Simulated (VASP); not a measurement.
The system is LaN.

```
La N
1.0
     0.00000    2.80646    2.80646
     2.80646    0.00000    2.80646
     2.80646    2.80646    0.00000
La N
1 1
Cartesian
  0.0000 0.0000 0.0000
  1.4032 1.4032 1.4032
```

Base run:

- Program: VASP 6.6.1
- Functional: PBEsol
- Potentials or basis: VASP PAW PBE potentials, release 64 (La, N)
- Cutoff: 600 eV
- k mesh: 10 × 10 × 10
- Occupations: gaussian, width 0.05 eV
- Spin: no spin polarisation

Its results: band gap on the k mesh 1.07 eV (least direct gap 2.17 eV); pressure -3.2 GPa.

Problem. The run is repeated on the same cell with these changes: functional from PBEsol to PBE; occupations from gaussian, width 0.05 eV to fermi-dirac, width 0.05 eV. What comes out?

Solution. Band gap on the k mesh 1.19 eV (least direct gap 2.25 eV); pressure -0.2 GPa.

Caveats: spin-orbit coupling is left out, which moves the levels of the heavy elements; the cell stands under tension (at least some runs); the PAW data sets were made with another functional, which shifts forces and pressure a little (at least some runs).

A k mesh can miss the band edges.

Wall time of the runs with 2 atoms in the input: PBEsol single point, 30 s; PBE single point, 33 s. They ran on one MPI rank of Intel Xeon 8481C. Launch command: `mpirun -np 1 vasp_std > vasp.out`. This isn't a like-for-like benchmark. The hosts were shared with other jobs, which can slow a run.
